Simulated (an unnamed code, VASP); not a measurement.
# KAgF2 in VASP and in the unnamed code

```
K Ag F
1.0
     1.89514    1.09416    6.01894
    -1.89514    1.09416    6.01894
     0.00000   -2.18832    6.01894
K Ag F
1 1 2
Direct
  0.00000 0.00000 0.00000
  0.50000 0.50000 0.50000
  0.24455 0.24455 0.24455
  0.75545 0.75545 0.75545
```

Alike in both runs: task single point; functional PBE; k mesh 6 × 6 × 6; no spin polarisation.

```csv
,VASP,unnamed code
version,VASP 6.6.1,unnamed code
potentials or method,"VASP PAW PBE potentials, release 64 (K_sv, Ag, F)","plane waves, PAW"
plane-wave cutoff (eV),600,420
occupations,"gaussian, width 0.01 eV",fixed
valence electrons in the cell,34,42
```

```csv
,VASP,unnamed code,unnamed code less VASP
gap on the k mesh at the Fermi level (eV),1.81,1.82,+0.016
pressure (GPa),-2.2,-2.1,+0.14
"traceless stress, the component that is largest in VASP (GPa)",0.08,0.07,-0.017
rms of the force components (eV/Å),0.014,0.008,-0.0064
```

Atom by atom the forces differ by 0.006 eV/Å (rms over components). VASP's potentials hold 34 valence electrons a cell and the unnamed code's 42, so a difference there can come from the potentials and not from the codes.

Cost of the runs:

- unnamed code: 1.5 s of wall time on 2 threads of an Arm Neoverse V2, started by `dft run input.yaml --threads 2 --pin off --max-ram 2764MiB --backend cpu --events-out ev --progress --plain --runs-dir out`.

Each time is that of a single run on a shared host, so it is rough. A time includes anything else that the run computed. The unnamed code was a development build. These times show the scale of the cost.
